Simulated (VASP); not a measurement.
A run of VASP 6.6.1 is set up as follows.

File POSCAR:

```
SI
1.0
    0.0526242200      3.0391952000      2.9954263000
    3.1161967100     -0.0416484100      3.0896989200
    3.0982727500      3.1155448600     -0.0237254400
I S
1 1
Direct
    0.9868900000      0.9925420000      0.0041790000
    0.2586470000      0.2431920000      0.2302480000
```

Contents of INCAR.step1:

```
PREC = Accurate
ENCUT = 550
ISMEAR = 0
SIGMA = 0.1744
LREAL = False
LASPH = True
NELM = 120
NBANDS = 14
GGA = PE
ALGO = Normal
EDIFF = 1E-5
LWAVE = True
LCHARG = False
GGA_COMPAT = False
```

INCAR.step2

```
PREC = Accurate
ENCUT = 550
EDIFF = 1E-6
ISMEAR = 0
SIGMA = 0.1744
LREAL = False
LASPH = True
NELM = 120
ALGO = Normal
ISIF = 2
LWAVE = False
LCHARG = True
METAGGA = R2SCAN
LMIXTAU = True
LELF = True
LVHAR = True
NBANDS = 14
ISTART = 1
GGA_COMPAT = False
```

Contents of KPOINTS:

```
Automatic mesh
0
Gamma
  5 5 5
  0.5 0.5 0.5
```

Potentials or basis: VASP PAW PBE potentials, release 64 (I, S).

Command:

```bash
$ cat potpaw_PBE.64/I/POTCAR potpaw_PBE.64/S/POTCAR > POTCAR
$ cp INCAR.step1 INCAR
$ mpirun -np 1 vasp_std > vasp.out
$ cp INCAR.step2 INCAR
$ mpirun -np 1 vasp_std > vasp.out
```

(1) Predict the pressure.

(2) Estimate the largest force.

(3) Estimate the band gap on the k mesh.

Results:

(1) 11.3 GPa.

(2) 0.698 eV/Å.

(3) zero (an odd number of electrons rules out a gap without spin polarisation).

Caveat: the k points lie up to 0.36 Å⁻¹ apart, too coarse for converged energies and pressures of a metal; the PAW data sets were made with another functional, which shifts forces and pressure a little; spin-orbit coupling is left out, which moves the levels of the heavy elements; an odd number of electrons without spin polarisation forces a metal; a magnetic or distorted state may lie lower.

Run time: the r2SCAN single point behind this (2 atoms in its input) took 3.4 min of wall time on one MPI rank of Intel Xeon (Emerald Rapids). The host was shared with other jobs.
